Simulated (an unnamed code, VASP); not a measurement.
One calculation of AlMo3H, two programs

Contents of INCAR:

```
SYSTEM = AlMo3H
ALGO = Normal
EDIFF = 1E-7
EDIFFG = -0.01
ENCUT = 600
GGA = PE
IBRION = 2
ISIF = 3
ISMEAR = 0
LASPH = .True.
LCHARG = .False.
LREAL = .False.
LWAVE = .False.
NELM = 80
NSW = 100
PREC = Accurate
SIGMA = 0.1
```

Contents of KPOINTS:

```
k-points
0
Gamma
  8 8 8
  0 0 0
```

The input POSCAR:

```
AlMo3H
1.0
    4.5688591366      0.0000000000      0.0000000000
    0.0000000000      4.5688591366      0.0000000000
    0.0000000000      0.0000000000      4.5688591366
Al H Mo
1 1 3
Direct
    0.5000000000      0.5000000000      0.5000000000
    0.0000000000      0.0000000000      0.0000000000
    0.0000000000      0.5000000000      0.5000000000
    0.5000000000      0.0000000000      0.5000000000
    0.5000000000      0.5000000000      0.0000000000
```

Input for the unnamed code:

```yaml
crystal:
  lattice:
    - [4.5688591366, 0.0, 0.0]
    - [0.0, 4.5688591366, 0.0]
    - [0.0, 0.0, 4.5688591366]
  atoms:
    - { symbol: Al, position: [0.5, 0.5, 0.5] }
    - { symbol: H, position: [0.0, 0.0, 0.0] }
    - { symbol: Mo, position: [0.0, 0.5, 0.5] }
    - { symbol: Mo, position: [0.5, 0.0, 0.5] }
    - { symbol: Mo, position: [0.5, 0.5, 0.0] }
basis:
  ecutwfc: 420
kpoints:
  mp_grid: { grid: [8, 8, 8] }
hamiltonian:
  xc: pbe
scf:
  occupations: { method: gaussian, width: 0.1 }
output:
  forces: true
  stress: true
  eigenvalues: true
  write_density: true
  write_potential: true
  elf: true
  volumetric_format: npy
relax:
  adjacent_minimum: "off"
  f_tol: 0.01
  max_steps: 80
  cell: { stress_tol: 0.05 }
```

Change from the starting cell: species swapped into the KVF3 type (Pm-3m, No. 221).

Alike in both runs: task relaxation of cell and atoms; functional PBE; k mesh 8 × 8 × 8; occupations gaussian, width 0.1 eV; no spin polarisation.

|  | VASP | unnamed code |
| --- | --- | --- |
| version | VASP 6.6.1 | unnamed code |
| potentials or method | VASP PAW PBE potentials, release 64 (Al, H, Mo_sv) | scalar-relativistic, plane waves, PAW |
| plane-wave cutoff (eV) | 600 | 420 |
| valence electrons in the cell | 46 | 46 |

```csv
,VASP,unnamed code,unnamed code less VASP
"gap on the k mesh at the Fermi level, each at its own relaxed structure (eV)",none,none,-
relaxed volume (Å³/atom),19.11,19.09,-0.021
relaxed length of the cell vector where the two differ most in proportion (Å),4.572,4.570,-0.0016
```

A gap of «none» marks a metal or a gap that the smearing closes.

Cost of the runs:

|  | unnamed code | VASP |
| --- | --- | --- |
| wall time | 33 s | not given |
| run on | 1 thread | 1 core |
| processor | Arm Neoverse N1 | Intel Xeon 6975P-C (Granite Rapids) |
| launch command | `dft run input.yaml --threads 1 --pin off --max-ram 2048MiB --backend cpu --events-out ev --progress --plain --runs-dir out` | `mpirun -np 1 vasp_std > vasp.out` |

Each time is that of a single run on a shared host, so it is rough. The unnamed code's time covers its whole relaxation, of 3 steps. The unnamed code was a development build.
